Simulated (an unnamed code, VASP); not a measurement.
**CrO2 in VASP and in the unnamed code**

```
CELL_PARAMETERS angstrom
2.94381 1.69961 4.69183
-2.94381 1.69961 4.69183
0.00000 -3.39922 4.69183
ATOMIC_POSITIONS crystal
Cr 0.24499 0.24499 0.24499
Cr 0.63097 0.10539 0.63097
Cr 0.63097 0.63097 0.10539
Cr 0.10539 0.63097 0.63097
O 0.86504 0.36587 0.36587
O 0.36587 0.36587 0.86504
O 0.36587 0.86504 0.36587
O 0.37877 0.37877 0.37877
O 0.86500 0.86500 0.86500
O 0.87556 0.41856 0.87556
O 0.87556 0.87556 0.41856
O 0.41856 0.87556 0.87556
```

Alike in both runs: task single point; functional LDA; k mesh 6 × 6 × 6; occupations gaussian, width 0.15 eV; collinear spin.

|  | VASP | unnamed code |
| --- | --- | --- |
| version | VASP 6.6.1 | unnamed code |
| potentials or method | VASP PAW LDA potentials, release 64 (Cr_pv, O), cutoff 520 eV | plane waves, PAW |
| valence electrons in the cell | 96 | 104 |

```csv
,VASP,unnamed code,unnamed code less VASP
gap on the k mesh at the Fermi level (eV),none,none,-
pressure (GPa),-19.2,-20.0,-0.76
"traceless stress, the component that is largest in VASP (GPa)",3.20,3.37,+0.168
rms of the force components (eV/Å),0.751,0.813,+0.0624
net moment per atom (μB),0.67,0.67,0.000
size of the moment on the site where the two differ most (μB),2.07,1.70,-0.371
```

LDA's correlation is that of Perdew and Zunger in VASP and of Perdew and Wang (1992) in the unnamed code. Site moments also hang on the region over which each program counts them. Atom by atom the forces differ by 0.066 eV/Å (rms over components). A gap of «none» marks a metal or a gap that the smearing closes. VASP's potentials hold 96 valence electrons a cell and the unnamed code's 104, so a difference there can come from the potentials and not from the codes.
